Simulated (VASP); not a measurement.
**MgTe: single point with PBE**

MgTe, a slab with vacuum:

```
Mg Te
1.0
     7.49700    0.00000    0.00000
     0.00000    7.98413    0.00000
     0.00000    0.00000   20.91446
Mg Te
8 8
Direct
  0.96630 0.60918 0.36396
  0.46630 0.39082 0.36396
  0.01731 0.16762 0.43825
  0.51731 0.83238 0.43825
  0.01731 0.66763 0.56175
  0.51731 0.33237 0.56175
  0.96630 0.10918 0.63604
  0.46630 0.89082 0.63604
  0.62634 0.68191 0.32535
  0.12634 0.31809 0.32535
  0.63606 0.16998 0.44783
  0.13606 0.83002 0.44783
  0.63606 0.66998 0.55217
  0.13606 0.33002 0.55217
  0.62634 0.18191 0.67465
  0.12634 0.81809 0.67465
```

| Quantity | Value |
| --- | --- |
| Program | VASP 6.6.1 |
| Task | single point |
| Functional | PBE |
| Potentials or basis | VASP PAW PBE potentials, release 64 (Mg, Te) |
| Cutoff | 520 eV |
| k mesh | 4 × 4 × 1 |
| Occupations | gaussian, width 0.03 eV |
| Spin | no spin polarisation |
| Dipole correction | yes |
| Further INCAR settings | ALGO = Normal; EDIFF = 1e-06; NBANDS = 46; NELMDL = -8 |

```
Largest force          : 0.007 eV/Å
Band gap on the k mesh : 2.66 eV
```

Forces on the atoms (eV/Å):
```
Mg   0.005 -0.002  0.004
Mg   0.005  0.002  0.004
Mg  -0.004  0.004  0.004
Mg  -0.004 -0.004  0.004
Mg  -0.004  0.004 -0.004
Mg  -0.004 -0.004 -0.004
Mg   0.005 -0.002 -0.004
Mg   0.005  0.002 -0.004
Te  -0.005 -0.002 -0.004
Te  -0.005  0.002 -0.004
Te   0.003  0.002  0.002
Te   0.003 -0.002  0.002
Te   0.003  0.002 -0.002
Te   0.003 -0.002 -0.002
Te  -0.005 -0.002  0.004
Te  -0.005  0.002  0.004
```

Levels at points of the mesh, in eV from the valence-band top:
```tsv
k point	band 30	band 31	band 32	band 33	band 34	band 35
(0.00, 0.00, 0.00)	-0.14	-0.06	0.00	2.66	3.12	3.38
(0.50, 0.00, 0.00)	-0.18	-0.18	-0.18	3.50	3.50	3.72
(0.00, 0.50, 0.00)	-0.28	-0.09	-0.09	3.42	3.42	3.68
(0.50, 0.50, 0.00)	-0.32	-0.31	-0.31	3.21	3.21	3.21
```

It took 31 min on 1 thread of Oxide Virtual Turin-like Processor, with other jobs on the host, peak memory 1.1 GiB.

Caveat: spin-orbit coupling is left out, which moves the levels of the heavy elements.
